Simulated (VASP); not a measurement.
# Cd2I3 (P4/mmm) in VASP: further runs

Runs on Cd2I3. Level: PBE. Tasks: relaxation of cell and atoms.

All numbers are computed with VASP 6.6.1; they aren't measurements. Logs are shortened: lines on timing, memory, paths and dates and some standing lists are left out, and cuts for length are marked.

### Step 1. The cell of the first run

The structure is tetragonal, space group P4/mmm (No. 123). Conventional cell: a = 5.910 Å, b = 5.910 Å, c = 6.120 Å, α = 90.00°, β = 90.00°, γ = 90.00°. Cd (site symmetry mmm) has 2 I at 2.96 Å within 3.9 Å. I (site symmetry 4/mmm) has 2 I at 3.06 Å within 4.0 Å. I (site symmetry 4/mmm) has 12 I at 4.18 to 5.18 Å and 8 Cd at 4.25 Å within 5.5 Å. Within 3.9 Å of I (site symmetry 4/mmm) lie 4 Cd at 2.96 Å and 2 I at 3.06 Å.

The cell was generated, and may not be a known phase.

### Step 2. Relaxation of cell and atoms, PBE

INCAR

```
SYSTEM = Cd2I3
PREC = Accurate
ENCUT = 600
EDIFF = 1E-7
ISMEAR = 0
SIGMA = 0.1
LREAL = .FALSE.
LASPH = .TRUE.
NELM = 60
ALGO = Normal
ISIF = 3
LWAVE = .FALSE.
LCHARG = .FALSE.
GGA = PE
IBRION = 2
NSW = 90
EDIFFG = -0.04
```

KPOINTS

```
regular mesh
0
G
  4 4 4
  0 0 0
```

POSCAR

```
Cd2I3
1.0
    5.9100997300      0.0000000000      0.0000000000
    0.0000000000      5.9100997300      0.0000000000
    0.0000000000      0.0000000000      6.1199913900
Cd I
2 3
Direct
    0.0000000000      0.5000000000      0.0000000000
    0.5000000000      0.0000000000      0.0000000000
    0.0000000000      0.0000000000      0.5000000000
    0.5000000000      0.5000000000      0.5000000000
    0.0000000000      0.0000000000      0.0000000000
```

Potentials or basis: VASP PAW PBE potentials, release 64 (Cd, I).

On the command line:

```bash
$ cat potpaw_PBE.64/Cd/POTCAR potpaw_PBE.64/I/POTCAR > POTCAR
$ mpirun -np 1 vasp_std > vasp.out
```

OUTCAR:

```text
SYSTEM = Cd2I3
   PREC = Accurate
   ENCUT = 600
   EDIFF = 1E-7
   ISMEAR = 0
   LREAL = .FALSE.
   LASPH = .TRUE.
   NELM = 60
   ISIF = 3
   GGA = PE
   IBRION = 2
   NSW = 90
   EDIFFG = -0.04

 ion  position               nearest neighbor table
   1  0.000  0.500  0.000-   5 2.96   5 2.96
   2  0.500  0.000  0.000-   5 2.96   5 2.96
   3  0.000  0.000  0.500-   5 3.06   5 3.06
   4  0.500  0.500  0.500-
   5  0.000  0.000  0.000-   1 2.96   2 2.96   1 2.96   2 2.96   3 3.06   3 3.06

  LATTYP: Found a simple tetragonal cell.
 ALAT       =     5.9100997300
 C/A-ratio  =     1.0355140640

  Lattice vectors:

 A1 = (   5.9100997300,   0.0000000000,   0.0000000000)
 A2 = (   0.0000000000,   5.9100997300,   0.0000000000)
 A3 = (   0.0000000000,   0.0000000000,   6.1199913900)

Analysis of symmetry for initial positions (statically):
=====================================================================
 Subroutine PRICEL returns:
 Original cell was already a primitive cell.

 Routine SETGRP: Setting up the symmetry group for a
 simple tetragonal supercell.

 Subroutine GETGRP returns: Found 16 space group operations
 (whereof 16 operations were pure point group operations)
 out of a pool of 16 trial point group operations.

The static configuration has the point symmetry D_4h.

Analysis of symmetry for dynamics (positions and initial velocities):
=====================================================================
 Subroutine PRICEL returns:
 Original cell was already a primitive cell.

 Routine SETGRP: Setting up the symmetry group for a
 simple tetragonal supercell.

 Subroutine GETGRP returns: Found 16 space group operations
 (whereof 16 operations were pure point group operations)
 out of a pool of 16 trial point group operations.

The dynamic configuration has the point symmetry D_4h.

 Subroutine INISYM returns: Found 16 space group operations
 (whereof 16 operations are pure point group operations),
 and found     1 'primitive' translations

----------------------------------------------------------------------------------------

                                     Primitive cell

  volume of cell :     213.7669

  direct lattice vectors                    reciprocal lattice vectors
     5.910099730  0.000000000  0.000000000     0.169201882  0.000000000  0.000000000
     0.000000000  5.910099730  0.000000000     0.000000000  0.169201882  0.000000000
     0.000000000  0.000000000  6.119991390     0.000000000  0.000000000  0.163398923

  length of vectors
     5.910099730  5.910099730  6.119991390     0.169201882  0.169201882  0.163398923

  position of ions in fractional coordinates (direct lattice)
     0.000000000  0.500000000  0.000000000
     0.500000000  0.000000000  0.000000000
     0.000000000  0.000000000  0.500000000
     0.500000000  0.500000000  0.500000000
     0.000000000  0.000000000  0.000000000

  ion indices of the primitive-cell ions
   primitive index   ion index
                 1           1
                 2           2
                 3           3
                 4           4
                 5           5

----------------------------------------------------------------------------------------

 KPOINTS: regular mesh

Automatic generation of k-mesh.
 Grid dimensions read from file:
 generate k-points for:    4    4    4

 Generating k-lattice:

  Cartesian coordinates                     Fractional coordinates (reciprocal lattice)
     0.042300471  0.000000000  0.000000000     0.250000000  0.000000000  0.000000000
     0.000000000  0.042300471  0.000000000     0.000000000  0.250000000  0.000000000
     0.000000000  0.000000000  0.040849731     0.000000000  0.000000000  0.250000000

  Length of vectors
     0.042300471  0.042300471  0.040849731

  Shift w.r.t. Gamma in fractional coordinates (k-lattice)
     0.000000000  0.000000000  0.000000000

 Subroutine IBZKPT returns following result:
 ===========================================

 Found     18 irreducible k-points:

 Following reciprocal coordinates:
            Coordinates               Weight
  0.000000  0.000000  0.000000      1.000000
  0.250000  0.000000  0.000000      4.000000
  0.500000  0.000000  0.000000      2.000000
  0.250000  0.250000  0.000000      4.000000
  0.500000  0.250000  0.000000      4.000000
  0.500000  0.500000  0.000000      1.000000
[... 10 lines left out ...]
  0.500000  0.250000  0.500000      4.000000
  0.500000  0.500000  0.500000      1.000000
   k-points           NKPTS =     18   k-points in BZ     NKDIM =     18   number of bands    NBANDS=     27
   number of dos      NEDOS =    301   number of ions     NIONS =      5
   total plane-waves  NPLWV = 115200
   dimension x,y,z NGX =    48 NGY =   48 NGZ =   50
   dimension x,y,z NGXF=    96 NGYF=   96 NGZF=  100
   ions per type =               2   3
   NGX,Y,Z   is equivalent  to a cutoff of  13.50, 13.50, 13.58 a.u.
   NGXF,Y,Z  is equivalent  to a cutoff of  27.00, 27.00, 27.16 a.u.
 SYSTEM =  Cd2I3
   PREC   = accura    normal or accurate (medium, high low for compatibility)
   ISTART =      0    job   : 0-new  1-cont  2-samecut
   ICHARG =      2    charge: 1-file 2-atom 10-const
   ISPIN  =      1    spin polarized calculation?
   LNONCOLLINEAR =      F non collinear calculations
   LSORBIT =      F    spin-orbit coupling
   LASPH  =      T    aspherical Exc in radial PAW
   ENCUT  =  600.0 eV  44.10 Ry    6.64 a.u.  11.80 11.80 12.22*2*pi/ulx,y,z
   NELM   =     60;   NELMIN=  2; NELMDL= -5     # of ELM steps
   EDIFF  = 0.1E-06   stopping-criterion for ELM
   LREAL  =      F    real-space projection
   EDIFFG = -.4E-01   stopping-criterion for IOM
   NSW    =     90    number of steps for IOM
   IBRION =      2    ionic relax: 0-MD 1-quasi-New 2-CG
   NFREE  =      1    steps in history (QN), initial steepest desc. (CG)
   ISIF   =      3    stress and relaxation
   ISYM   =      2    0-nonsym 1-usesym 2-fastsym
   POTIM  = 0.5000    time-step for ionic-motion
   TEBEG  =    0.0;   TEEND  =   0.0 temperature during run
   PSTRESS=    0.0 pullay stress
   NELECT =      45.0000    total number of electrons
   NUPDOWN=      -1.0000    fix difference up-down
   EMIN   =  10.00;   EMAX   =-10.00  energy-range for DOS
   EFERMI =   0.00;   METHOD = LEGACY
   ISMEAR =     0;   SIGMA  =   0.10  broadening in eV -4-tet -1-fermi 0-gaus
   EFERMI_NEDOS =   21; number of points for ismear=-14 and -15
   IALGO  =     38    algorithm
   IMIX   =      4    mixing-type and parameters
     AMIX     =   0.40;   BMIX     =  1.00
     AMIX_MAG =   1.60;   BMIX_MAG =  1.00
  volume/ion in A,a.u.               =      42.75       288.51
  Fermi-wavevector in a.u.,A,eV,Ry     =   0.973865  1.840338 12.903949  0.948413
  Thomas-Fermi vector in A             =   2.104279
   LORBIT       =      0    0 simple, 1 ext, 2 COOP (PROOUT), +10 PAW based schemes
   GGA     = PE    functional components
   LHFCALC =     F    Hartree Fock is set to
   AEXX    =    0.0000 exact exchange contribution
   IVDW    =     0    specifies the selected vdW correction
   LEPSILON=     F    determine dielectric tensor
   LRPA    =     F    only Hartree local field effects (RPA)
 conjugate gradient relaxation of ions
 non-spin polarized calculation
 Gauss-broadening in eV      SIGMA  =   0.10
  energy-cutoff  :      600.00
  volume of cell :      213.77
 maximum number of plane-waves:      7184
 NGX is ok and might be reduce to    48

--------------------------------------- Ionic step        1  -------------------------------------------

 number of electron      44.9999999 magnetization

 Free energy of the ion-electron system (eV)
  ---------------------------------------------------
  ext. energy  EPLUGINS =         0.00000000
  ---------------------------------------------------
  free energy    TOTEN  =        -4.73297622 eV

  energy without entropy =       -4.68933947  energy(sigma->0) =       -4.71115784

------------------------ aborting loop because EDIFF is reached ----------------------------------------

  FORCE on cell =-STRESS in cart. coord.  units (eV):
  Direction    XX          YY          ZZ          XY          YZ          ZX
  --------------------------------------------------------------------------------------
  -------------------------------------------------------------------------------------
  Total        2.9618613      2.9618613     -1.5248061      0.0000000      0.0000000      0.0000000
  in kB       22.1990744     22.1990744    -11.4283829      0.0000000      0.0000000      0.0000000
  external PRESSURE =      10.9899220 kB  Pullay stress =       0.0000000 kB

 VOLUME and BASIS-vectors are now :
 -----------------------------------------------------------------------------
  energy-cutoff  :      600.00
  volume of cell :      213.77
      direct lattice vectors                 reciprocal lattice vectors
     5.910099730  0.000000000  0.000000000     0.169201882  0.000000000  0.000000000
     0.000000000  5.910099730  0.000000000     0.000000000  0.169201882  0.000000000
     0.000000000  0.000000000  6.119991390     0.000000000  0.000000000  0.163398923

 POSITION                                       TOTAL-FORCE (eV/Angst)
 -----------------------------------------------------------------------------------
      0.00000      2.95505      0.00000         0.000000      0.000000      0.000000
      2.95505      0.00000      0.00000         0.000000      0.000000      0.000000
      0.00000      0.00000      3.06000         0.000000      0.000000      0.000000
      2.95505      2.95505      3.06000         0.000000      0.000000      0.000000
      0.00000      0.00000      0.00000         0.000000      0.000000      0.000000
 -----------------------------------------------------------------------------------
    total drift:                                0.000000      0.000000      0.000000

  FREE ENERGIE OF THE ION-ELECTRON SYSTEM (eV)
  ---------------------------------------------------
  free  energy   TOTEN  =        -4.7329762184 eV
[... 182 lines left out ...]
 POSITION                                       TOTAL-FORCE (eV/Angst)
 -----------------------------------------------------------------------------------
     -0.00000      3.18111     -0.00000         0.000000      0.000000      0.000000
      3.18111      0.00000      0.00000        -0.000000     -0.000000      0.000000
      0.00000      0.00000      2.90862        -0.000000     -0.000000      0.000000
      3.18111      3.18111      2.90862         0.000000      0.000000      0.000000
      0.00000      0.00000      0.00000        -0.000000     -0.000000      0.000000
 -----------------------------------------------------------------------------------
    total drift:                                0.000000      0.000000      0.000000

  FREE ENERGIE OF THE ION-ELECTRON SYSTEM (eV)
  ---------------------------------------------------
  free  energy   TOTEN  =        -5.0091388526 eV

  energy  without entropy=       -4.9880361038  energy(sigma->0) =       -4.99858748

--------------------------------------- Ionic step        7  -------------------------------------------

 number of electron      45.0000018 magnetization

 Free energy of the ion-electron system (eV)
  ---------------------------------------------------
  ext. energy  EPLUGINS =         0.00000000
  ---------------------------------------------------
  free energy    TOTEN  =        -5.01057566 eV

  energy without entropy =       -4.98971000  energy(sigma->0) =       -5.00014283

 E-fermi :   0.7665     XC(G=0):  -7.4376

 val. band max:        0.7384165379   @ k =   0.5000   0.2500   0.2500
 cond. band min:       0.8088950921   @ k =   0.2500   0.2500   0.0000
 fundamental gap:      0.0704785542
 Fermi energy:         0.7665392061

 k-point     1 :       0.0000    0.0000    0.0000
  band No.  band energies     occupation
      1     -13.9050      2.00000
      2     -11.0404      2.00000
      3     -10.0793      2.00000
      4      -7.0541      2.00000
      5      -7.0521      2.00000
      6      -7.0058      2.00000
[... 19 lines left out ...]
     26       5.2834      0.00000
     27       5.2834      0.00000
[... 521 lines left out ...]
 VOLUME and BASIS-vectors are now :
 -----------------------------------------------------------------------------
  energy-cutoff  :      600.00
  volume of cell :      233.84
      direct lattice vectors                 reciprocal lattice vectors
     6.340599690  0.000000000 -0.000000000     0.157713789 -0.000000000 -0.000000000
    -0.000000000  6.340599690 -0.000000000    -0.000000000  0.157713789 -0.000000000
     0.000000000  0.000000000  5.816343271     0.000000000  0.000000000  0.171929330

 POSITION                                       TOTAL-FORCE (eV/Angst)
 -----------------------------------------------------------------------------------
      0.00000      3.17030     -0.00000        -0.000000     -0.000000      0.000000
      3.17030      6.34060      5.81634        -0.000000     -0.000000      0.000000
      6.34060      6.34060      2.90817         0.000000      0.000000      0.000000
      3.17030      3.17030      2.90817         0.000000      0.000000      0.000000
      6.34060      6.34060      5.81634        -0.000000     -0.000000      0.000000
 -----------------------------------------------------------------------------------
    total drift:                                0.000000      0.000000      0.000000

  FREE ENERGIE OF THE ION-ELECTRON SYSTEM (eV)
  ---------------------------------------------------
  free  energy   TOTEN  =        -5.0105756595 eV

  energy  without entropy=       -4.9897099990  energy(sigma->0) =       -5.00014283

 reached required accuracy - stopping structural energy minimisation
```

Run time: 5.4 min. Hardware: 1 thread of Intel Xeon 6975P-C (Granite Rapids), shared host; peak memory 0.41 GiB.

What came out:

* Free energy: -5.0106 eV
* Relaxed volume: 46.77 Å³/atom
* Relaxed cell: a = 6.341 Å, b = 6.341 Å, c = 5.816 Å, α = 90.00°, β = 90.00°, γ = 90.00°
* Space group after relaxing (to 0.1 Å): P4/mmm (No. 123)
* Energy gained by relaxing: 55.5 meV/atom
* Ionic steps: 7
* Pressure after relaxing: -0.1 GPa
* Band gap on the k mesh: zero (an odd number of electrons rules out a gap without spin polarisation)

The path:
```
step  energy change (eV)  largest force (eV/Å)  pressure (GPa)  volume (Å³)
   1              0.0000                0.0000            1.10       213.77
   2             -0.1541                0.0000            0.27       222.83
   3             -0.2705                0.0000           -0.35       238.89
   4             -0.2705                0.0000           -0.35       238.22
   5             -0.2748                0.0000            0.01       234.16
   6             -0.2762                0.0000           -0.12       235.47
   7             -0.2776                0.0000           -0.06       233.84
```

Final structure:
```cif
data_structure
_symmetry_space_group_name_H-M 'P 1'
_symmetry_Int_Tables_number 1
_cell_length_a 6.3406
_cell_length_b 6.3406
_cell_length_c 5.8163
_cell_angle_alpha 90.000
_cell_angle_beta 90.000
_cell_angle_gamma 90.000
_cell_volume 233.84
loop_
_atom_site_label
_atom_site_type_symbol
_atom_site_fract_x
_atom_site_fract_y
_atom_site_fract_z
_atom_site_occupancy
Cd1 Cd 0.00000 0.50000 0.00000 1
Cd2 Cd 0.50000 0.00000 0.00000 1
I1 I 0.00000 0.00000 0.50000 1
I2 I 0.50000 0.50000 0.50000 1
I3 I 0.00000 0.00000 0.00000 1
```

Caveat: spin-orbit coupling is left out, which moves the levels of the heavy elements; an odd number of electrons without spin polarisation forces a metal; a magnetic or distorted state may lie lower.

### Step 3. Relaxation of cell and atoms, PBE

This run uses another cell than the first one, of 45.66 Å³/atom.

INCAR

```
SYSTEM = Cd2I3
ALGO = Normal
EDIFF = 1E-7
EDIFFG = -0.01
ENCUT = 600
GGA = PE
IBRION = 2
ISIF = 3
ISMEAR = 0
LASPH = .TRUE.
LCHARG = .FALSE.
LREAL = .FALSE.
LWAVE = .FALSE.
NELM = 80
NSW = 100
PREC = Accurate
SIGMA = 0.1
```

KPOINTS

```
k-points
0
G
  6 6 6
  0 0 0
```

Edit POSCAR of step 2 so:

```diff
@@ -2,5 +2,5 @@
 1.0
-    5.9100997300      0.0000000000      0.0000000000
-    0.0000000000      5.9100997300      0.0000000000
-    0.0000000000      0.0000000000      6.1199913900
+    6.2515213070      0.0000000000      0.0000000000
+    0.0000000000      6.2515213070      0.0000000000
+    0.0000000000      0.0000000000      5.8420286752
 Cd I
```

Potentials or basis: VASP PAW PBE potentials, release 64 (Cd, I).

On the command line:

```bash
$ cat potpaw_PBE.64/Cd/POTCAR potpaw_PBE.64/I/POTCAR > POTCAR
$ mpirun -np 1 vasp_std > vasp.out
```

It took 11 min on 1 thread of Intel Xeon 6975P-C (Granite Rapids), shared host; peak memory 0.54 GiB.

The run converged. Its results:

```yaml
Free_energy: -5.1063 eV
Relaxed_volume: 45.16 Å³/atom
Relaxed_cell: a = 6.086 Å, b = 6.086 Å, c = 6.097 Å, α = 90.00°, β = 90.00°, γ = 90.00°
Space_group_after_relaxing_to_0.1_Å: P4/mmm (No. 123)
Energy_gained_by_relaxing: 27.5 meV/atom
Ionic_steps: 7
Pressure_after_relaxing: 0.0 GPa
Band_gap_on_the_k_mesh: zero (an odd number of electrons rules out a gap without spin polarisation)
```

Step by step:
```tsv
step	energy change (eV)	largest force (eV/Å)	pressure (GPa)	volume (Å³)
1	0.0000	0.0000	0.47	228.32
2	-0.1232	0.0000	-0.27	232.56
3	-0.1272	0.0000	-0.39	233.38
4	-0.1351	0.0000	-0.21	229.65
5	-0.1374	0.0000	-0.05	226.55
6	-0.1374	0.0000	-0.04	226.37
7	-0.1377	0.0000	0.01	225.80
```

Final structure:
```
CELL_PARAMETERS angstrom
6.08564 0.00000 0.00000
0.00000 6.08564 0.00000
0.00000 0.00000 6.09706
ATOMIC_POSITIONS crystal
Cd 0.00000 0.50000 0.00000
Cd 0.50000 0.00000 0.00000
I 0.00000 0.00000 0.50000
I 0.50000 0.50000 0.50000
I 0.00000 0.00000 0.00000
```

Levels at points of the mesh, in eV from the Fermi level:
```tsv
k point	band 20	band 21	band 22	band 23	band 24	band 25
(0.00, 0.00, 0.00)	-1.29	-1.02	-0.34	-0.34	2.09	4.28
(0.50, 0.00, 0.00)	-1.00	-0.86	-0.25	0.79	2.11	3.25
(0.50, 0.50, 0.00)	-0.33	-0.33	1.21	1.28	1.28	2.13
(0.00, 0.00, 0.50)	-1.75	-1.19	-0.33	-0.33	-0.13	2.88
(0.50, 0.00, 0.50)	-1.48	-1.18	-0.99	-0.76	1.23	2.84
(0.50, 0.50, 0.50)	-1.42	-0.19	-0.19	0.95	0.95	2.36
```

Caveat: spin-orbit coupling is left out, which moves the levels of the heavy elements; an odd number of electrons without spin polarisation forces a metal; a magnetic or distorted state may lie lower.

The gap in the log of VASP goes by the Fermi energy; the results here count the filled bands.